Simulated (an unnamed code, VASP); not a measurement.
Two plane-wave programs on ZrSi2

```
Zr Si
1.0
     3.86794    0.00000    0.00000
     0.00000    3.86794    0.00045
     0.00000   -1.93315    7.13275
Zr Si
2 4
Direct
  0.25000 0.10339 0.20680
  0.75000 0.89661 0.79320
  0.75000 0.55523 0.11053
  0.25000 0.44477 0.88947
  0.25000 0.74976 0.50002
  0.75000 0.25024 0.49998
```

Change from the starting cell: band edges of the strained film's bulk.

Alike in both runs: task single point; functional PBE; k mesh 9 × 9 × 5; occupations gaussian, width 0.1 eV; no spin polarisation.

```csv
,VASP,unnamed code
version,VASP 6.6.1,unnamed code
potentials or method,"VASP PAW PBE potentials, release 64 (Zr_sv, Si)","scalar-relativistic, plane waves, PAW"
plane-wave cutoff (eV),500,420
valence electrons in the cell,40,40
```

The unnamed code gave:

```
gap on the k mesh at the Fermi level (eV)                     : none
pressure (GPa)                                                : -7.3
traceless stress, the component that is largest in VASP (GPa) : 7.32
```

Estimate VASP's values.

gap on the k mesh at the Fermi level (eV): none; pressure (GPa): -7.3; traceless stress, the component that is largest in VASP (GPa): 7.33.

A gap of «none» marks a metal or a gap that the smearing closes.

Time and hardware:

|  | VASP | unnamed code |
| --- | --- | --- |
| wall time | not given | 3 s |
| run on | 1 core | 4 threads |
| processor | virtual AMD Turin | Intel Xeon 6975P-C (Granite Rapids) |
| launch command | `mpirun -np 1 vasp_std > vasp.out` | `dft run input.yaml --threads 4 --pin off --max-ram 8192MiB --backend cpu --events-out ev --progress --plain --runs-dir out` |

Each time is that of a single run on a shared host, so it is rough. A time includes anything else that the run computed. The unnamed code was a development build. These times show the scale of the cost.
